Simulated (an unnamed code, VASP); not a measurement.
# Fe: VASP beside the unnamed code

File INCAR:

```
PREC = Accurate ; ENCUT = 600
EDIFF = 1E-6 ; ISMEAR = -1
SIGMA = 0.1 ; LREAL = False
LASPH = True ; NELM = 200
ALGO = Normal ; ISIF = 2
LWAVE = False ; LCHARG = True
ISPIN = 2 ; MAGMOM = 2.367
LORBIT = 11 ; LMAXMIX = 4
GGA = PE ; LELF = True
LVHAR = True ; NBANDS = 14
GGA_COMPAT = False
```

KPOINTS

```
Automatic mesh
0
Gamma
  7 7 7
```

Contents of POSCAR:

```
Fe
1.0
    2.3713437598      0.0000000000      0.0000000000
    0.0000000000      2.3713437598      0.0000000000
    0.0000000000      0.0000000000      2.3713437598
Fe
1
Direct
    0.0000000000      0.0000000000      0.0000000000
```

Input for the unnamed code:

```yaml
crystal:
  lattice:
    - [2.3713437598, 0.0, 0.0]
    - [0.0, 2.3713437598, 0.0]
    - [0.0, 0.0, 2.3713437598]
  atoms:
    - { symbol: Fe, position: [0.0, 0.0, 0.0], spin: 2.367 }
hamiltonian:
  xc: pbe
  pseudopotentials:
    kind: paw
    paw:
      Fe: "pseudopotentials/Fe.paw"
basis:
  ecutwfc: 420
  fft_grid_basis: typed
kpoints:
  mp_grid: { grid: [7, 7, 7], shift: [0, 0, 0] }
magnetization:
  spin_polarized: true
scf:
  occupations: { method: fermi_dirac, width: 0.1 }
```

Alike in both runs: task single point; functional PBE; k mesh 7 × 7 × 7; occupations fermi-dirac, width 0.1 eV; collinear spin.

```csv
,VASP,unnamed code
version,VASP 6.6.1,unnamed code
potentials or method,"VASP PAW PBE potentials, release 64 (Fe)","plane waves (420 eV) with PAW, scalar-relativistic"
plane-wave cutoff (eV),600,420
valence electrons in the cell,8,16
```

```csv
,VASP,unnamed code,unnamed code less VASP
net moment per atom (μB),2.41,2.41,-0.002
size of the moment on the site where the two differ most (μB),2.39,2.36,-0.024
```

Site moments also hang on the region over which each program counts them. The functional is the same, so the differences come from potentials, cutoffs and numerics. VASP's potentials hold 8 valence electrons a cell and the unnamed code's 16, so a difference there can come from the potentials and not from the codes.

The k mesh is coarse, so the values compare programs but aren't converged.

Cost of the runs:

- unnamed code: 0.49 s of wall time on 4 threads of an Arm Neoverse V1, started by `dft run input.yaml --threads 4 --pin off --max-ram 8192MiB --backend cpu --events-out ev --progress --plain --runs-dir out`.

Each time is that of a single run on a host shared with other jobs, which can slow it. A run may also have computed things that aren't shown. The unnamed code was a development build. These times show the scale of the cost.
